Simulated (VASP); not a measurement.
Here is a VASP 6.6.1 calculation.

File POSCAR:

```
MgS
1.0
    0.0667560700      2.5184650300      2.7068920500
    3.0521833800      0.1936562600      2.5799918600
    3.3922924900      2.7316739500     -0.1464528500
Mg S
1 1
Direct
    0.9960441600      0.0048933100      0.0057007100
    0.7539558400      0.7451066900      0.7442992900
```

File INCAR.step1:

```
PREC = Accurate
ENCUT = 520
EDIFF = 1E-5
ISMEAR = -1
SIGMA = 0.05
LREAL = False
LASPH = True
NELM = 80
ALGO = Normal
ISIF = 2
LWAVE = True
GGA = PE
NBANDS = 11
```

File INCAR.step2:

```
PREC = Accurate
ENCUT = 520
EDIFF = 1E-7
ISMEAR = -1
SIGMA = 0.05
LREAL = False
LASPH = True
NELM = 80
ALGO = Normal
ISIF = 2
LWAVE = False
LCHARG = True
GGA = PE
LHFCALC = True
AEXX = 0.05
HFSCREEN = 0.2
PRECFOCK = Normal
LELF = True
LVHAR = True
ISTART = 1
NBANDS = 11
```

File KPOINTS:

```
regular mesh
0
Gamma
  5 5 4
```

Potentials or basis: VASP PAW PBE potentials, release 64 (Mg, S).

Run with:

```sh
$ cat potpaw_PBE.64/Mg/POTCAR potpaw_PBE.64/S/POTCAR > POTCAR
$ cp INCAR.step1 INCAR
$ mpirun -np 1 vasp_std > vasp.out
$ cp INCAR.step2 INCAR
$ mpirun -np 1 vasp_std > vasp.out
```

**Question.** What does it give for the largest force?

**Answer.** 1.778 eV/Å.

**Question.** Predict the band gap on the k mesh.

**Answer.** 2.94 eV (least direct gap 3.02 eV).

**Question.** Estimate the pressure.

**Answer.** 4.4 GPa.

Stress tensor (GPa, compression positive):
```
 0.44 -8.50  6.23
-8.50  5.94 -2.88
 6.23 -2.88  6.82
```

Caveat: the k points lie up to 0.42 Å⁻¹ apart; the PAW data sets were made with another functional, which shifts forces and pressure a little. A k mesh can miss the band edges.

The VASP run behind this (2 atoms in its input) needed 17 min (wall time) on one MPI rank of Intel Xeon Platinum 8259CL (Skylake/Cascade Lake). The host was shared, so the time is rough.
